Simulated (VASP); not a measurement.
Set up this calculation in VASP 6.6.1, as the native input.

```yaml
Task: single point
Functional: PBE
Dispersion: D3(BJ)
Potentials_or_basis: VASP PAW PBE potentials, release 64 (Ga_d, Sb)
Cutoff: 400 eV
k_mesh: 12 × 12 × 12
Occupations: gaussian, width 0.1 eV
Spin: no spin polarisation
Dipole_correction: no
k_mesh_for_the_DOS: 18 × 18 × 18
Occupations_for_the_DOS: tetrahedron
Further_INCAR_settings: ALGO = Normal; EDIFF = 1e-06; NBANDS = 16
```

The system is GaSb.

```
Ga Sb
1.0
     0.00000    3.06486    3.06486
     3.06486    0.00000    3.06486
     3.06486    3.06486    0.00000
Ga Sb
1 1
Direct
  0.00000 0.00000 0.00000
  0.25000 0.25000 0.25000
```

One way to write it, as run:

POSCAR

```
GaSb
1.0
    0.0000000000      3.0648645837      3.0648645837
    3.0648645837      0.0000000000      3.0648645837
    3.0648645837      3.0648645837      0.0000000000
Ga Sb
1 1
Direct
    0.0000000000      0.0000000000      0.0000000000
    0.2500000000      0.2500000000      0.2500000000
```

INCAR.step1

```
PREC = Accurate
ENCUT = 400
EDIFF = 1E-6
ISMEAR = 0
SIGMA = 0.1
LREAL = False
LASPH = True
NELM = 120
ALGO = Normal
ISIF = 2
LWAVE = False
LCHARG = True
GGA = PE
IVDW = 12
NBANDS = 16
GGA_COMPAT = False
NEDOS = 2001
LORBIT = 11
```

KPOINTS.step1

```
Automatic mesh
0
Gamma
  12 12 12
```

INCAR.step2

```
PREC = Accurate
ENCUT = 400
EDIFF = 1E-6
ISMEAR = -5
SIGMA = 0.1
LREAL = False
LASPH = True
NELM = 120
ALGO = Normal
ISIF = 2
LWAVE = False
LCHARG = False
GGA = PE
IVDW = 12
LORBIT = 11
NBANDS = 16
NEDOS = 1001
ICHARG = 11
GGA_COMPAT = False
```

KPOINTS.step2

```
Automatic mesh
0
Gamma
  18 18 18
```

Potentials or basis: VASP PAW PBE potentials, release 64 (Ga_d, Sb).

Run with:

```sh
$ cat potpaw_PBE.64/Ga_d/POTCAR potpaw_PBE.64/Sb/POTCAR > POTCAR
$ cp INCAR.step1 INCAR
$ cp KPOINTS.step1 KPOINTS
$ mpirun -np 1 vasp_std > vasp.out
$ cp INCAR.step2 INCAR
$ cp KPOINTS.step2 KPOINTS
$ mpirun -np 1 vasp_std > vasp.out
```

It gave:

The valence electrons inside the program's atomic spheres are Ga 11.63; Sb 2.49 and the dispersion energy per atom is -0.330 eV.

Wall time 97 s on 1 thread of Intel Xeon 8481C, with other jobs on the host, peak memory 0.26 GiB.
